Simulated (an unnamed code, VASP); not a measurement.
## PbO2: VASP beside the unnamed code

Contents of INCAR:

```
PREC = Accurate
ENCUT = 520
EDIFF = 1E-6
ISMEAR = -1
SIGMA = 0.02
LREAL = F
LASPH = T
NELM = 60
ALGO = Normal
ISIF = 2
LWAVE = F
LCHARG = F
GGA = PE
NBANDS = 35
```

The input KPOINTS:

```
regular mesh
0
Gamma
  4 4 6
```

The input POSCAR:

```
PbO2
1.0
    5.0824393905      0.0000000000      0.0000000000
    0.0000000000      5.0824393905      0.0000000000
    0.0000000000      0.0000000000      3.4408914740
Pb O
2 4
Direct
    0.0000000000      0.0000000000      0.0000000000
    0.5000000000      0.5000000000      0.5000000000
    0.3079664343      0.3079664343      0.0000000000
    0.1920335657      0.8079664343      0.5000000000
    0.8079664343      0.1920335657      0.5000000000
    0.6920335657      0.6920335657      0.0000000000
```

Input for the unnamed code:

```yaml
crystal:
  lattice:
    - [5.0824393905, 0.0, 0.0]
    - [0.0, 5.0824393905, 0.0]
    - [0.0, 0.0, 3.440891474]
  atoms:
    - { symbol: Pb, position: [0.0, 0.0, 0.0] }
    - { symbol: Pb, position: [0.5, 0.5, 0.5] }
    - { symbol: O, position: [0.3079664343, 0.3079664343, 0.0] }
    - { symbol: O, position: [0.1920335657, 0.8079664343, 0.5] }
    - { symbol: O, position: [0.8079664343, 0.1920335657, 0.5] }
    - { symbol: O, position: [0.6920335657, 0.6920335657, 0.0] }
kpoints:
  mp_grid: { grid: [4, 4, 6] }
hamiltonian:
  xc: pbe
scf:
  occupations: { method: fermi_dirac, width: 0.02 }
  n_extra_bands: 5
output:
  forces: true
  stress: true
  eigenvalues: true
```

Alike in both runs: task single point; functional PBE; k mesh 4 × 4 × 6; occupations fermi-dirac, width 0.02 eV; no spin polarisation.

|  | VASP | unnamed code |
| --- | --- | --- |
| version | VASP 6.6.1 | unnamed code |
| potentials or method | VASP PAW PBE potentials, release 64 (Pb_d, O) | plane waves, PAW |
| plane-wave cutoff (eV) | 520 | 420 |
| valence electrons in the cell | 52 | 52 |

The unnamed code gave:

- pressure (GPa): -0.1
- traceless stress, the component that is largest in VASP (GPa): 0.03

**Question.** Which values does VASP return?

**Answer.** Pressure (GPa): 0.1; traceless stress, the component that is largest in VASP (GPa): 0.15.

Spin-orbit coupling is off throughout.

How long it took:

- unnamed code: 3.3 s of wall time on 2 threads of an Arm Neoverse N1, started by `dft run input.yaml --threads 2 --pin off --max-ram 3686MiB --backend cpu --events-out ev --progress --plain --runs-dir out`.

Each run was timed once on a shared host, so it is rough. A run may also have computed things that aren't shown. The unnamed code was a development build. These times show the scale of the cost.
